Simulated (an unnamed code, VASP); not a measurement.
# One calculation of SiO2, two programs

The input INCAR:

```
  ALGO = Normal
  EDIFF = 1E-6
  ENCUT = 600
  GGA = PE
  GGA_COMPAT = F
  ISIF = 2
  ISMEAR = 0
  IVDW = 12
  LASPH = T
  LCHARG = F
  LREAL = F
  LWAVE = F
  NBANDS = 34
  NELM = 120
  PREC = Accurate
  SIGMA = 0.05
```

The input KPOINTS:

```
k-points
0
Gamma
  6 6 4
```

The input POSCAR:

```
SiO2
1.0
    4.1798594117     -0.4917481661      0.0000000000
   -2.5157961099      3.8657385178      0.0000000000
    0.0000000000      0.0000000000      5.4226224950
Si O
3 6
Direct
    0.4662493943      0.0000000000      0.6666666667
    0.0000000000      0.4662493943      0.3333333333
    0.5337506057      0.5337506057      0.0000000000
    0.2737061067      0.4101938265      0.2200185250
    0.5898061735      0.8635122802      0.8866851916
    0.1364877198      0.7262938933      0.5533518583
    0.4101938265      0.2737061067      0.7799814750
    0.8635122802      0.5898061735      0.1133148084
    0.7262938933      0.1364877198      0.4466481417
```

Input for the unnamed code:

```yaml
crystal:
  lattice:
    - [4.1798594117, -0.4917481661, 0.0]
    - [-2.5157961099, 3.8657385178, 0.0]
    - [0.0, 0.0, 5.422622495]
  atoms:
    - { symbol: Si, position: [0.4662493943, 0.0, 0.6666666667] }
    - { symbol: Si, position: [0.0, 0.4662493943, 0.3333333333] }
    - { symbol: Si, position: [0.5337506057, 0.5337506057, 0.0] }
    - { symbol: O, position: [0.2737061067, 0.4101938265, 0.220018525] }
    - { symbol: O, position: [0.5898061735, 0.8635122802, 0.8866851916] }
    - { symbol: O, position: [0.1364877198, 0.7262938933, 0.5533518583] }
    - { symbol: O, position: [0.4101938265, 0.2737061067, 0.779981475] }
    - { symbol: O, position: [0.8635122802, 0.5898061735, 0.1133148084] }
    - { symbol: O, position: [0.7262938933, 0.1364877198, 0.4466481417] }
basis:
  ecutwfc: 520.0
kpoints:
  mp_grid: { grid: [6, 6, 4] }
hamiltonian:
  xc: pbe
  pseudopotentials: { kind: paw, paw: { folder: soft_1 } }
  dispersion: d3bj
scf:
  occupations: { method: gaussian, width: 0.05 }
output:
  forces: true
  stress: true
  eigenvalues: true
  write_density: true
  write_potential: true
  elf: true
  volumetric_format: npy
```

Change from the starting cell: engineering shear strain xy -0.2000, equal normal strain along x and y -0.1500.

Alike in both runs: task single point; functional PBE; dispersion D3(BJ); k mesh 6 × 6 × 4; occupations gaussian, width 0.05 eV; no spin polarisation.

|  | VASP | unnamed code |
| --- | --- | --- |
| version | VASP 6.6.1 | unnamed code |
| potentials or method | VASP PAW PBE potentials, release 64 (Si, O) | scalar-relativistic, plane waves, PAW |
| plane-wave cutoff (eV) | 600 | 520 |
| valence electrons in the cell | 48 | 48 |

The unnamed code gave:

* gap on the k mesh at the Fermi level (eV): 7.00
* least direct gap on the mesh (eV): 7.49
* pressure (GPa): 126.8
* traceless stress, the component that is largest in VASP (GPa): 49.90
* rms of the force components (eV/Å): 9.107

Q: What did VASP give for the same quantities?

A: gap on the k mesh at the Fermi level (eV): 7.00; least direct gap on the mesh (eV): 7.49; pressure (GPa): 125.3; traceless stress, the component that is largest in VASP (GPa): 48.89; rms of the force components (eV/Å): 8.857.

Atom by atom the forces differ by 0.271 eV/Å (rms over components). Both programs put the cell under a high pressure, so it lies far from rest at this level.

Noted on VASP's run: the cell as given lies far from equilibrium.

Time and hardware:

- unnamed code: 44 s of wall time on 2 threads of an Arm Neoverse N1, started by `dft run input.yaml --threads 2 --pin off --max-ram 4096MiB --backend cpu --events-out ev --progress --plain --runs-dir out`.

Each run was timed once on a host shared with other jobs, which can slow it. A run may also have computed things that aren't shown. The unnamed code was a development build. These times show the scale of the cost.
